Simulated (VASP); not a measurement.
AcP, 2 atoms in the cell. The structure is cubic, space group F-43m (No. 216). Conventional cell: a = 6.783 Å, b = 6.783 Å, c = 6.783 Å, α = 90.00°, β = 90.00°, γ = 90.00°. Within 3.9 Å of Ac (site symmetry -43m) lie 4 P at 2.94 Å. P (site symmetry -43m) has 4 Ac at 2.94 Å within 3.9 Å. 

* Program: VASP 6.6.1
* Task: single point
* Functional: PBEsol
* Potentials or basis: VASP PAW PBE potentials, release 64 (Ac, P)
* Cutoff: 520 eV
* k mesh: 6 × 6 × 6
* Occupations: gaussian, width 0.05 eV
* Spin: no spin polarisation
* Dipole correction: no
* Further INCAR settings: ALGO = Normal; EDIFF = 1e-06; NBANDS = 15

Potentials or basis: VASP PAW PBE potentials, release 64 (Ac, P).

Run with:

```console
$ cat potpaw_PBE.64/Ac/POTCAR potpaw_PBE.64/P/POTCAR > POTCAR
$ mpirun -np 1 vasp_std > vasp.out
```

Hardware: 1 thread of AMD EPYC 7R43 64-Core Processor (Zen 3), with other jobs on the host.

Question: How long does it take, and how much memory?

Answer: Run time: 53 s on 1 thread of AMD EPYC 7R43 64-Core Processor (Zen 3) (shared host), peak memory 0.18 GiB. Counts: scf iterations 14, k points 16.
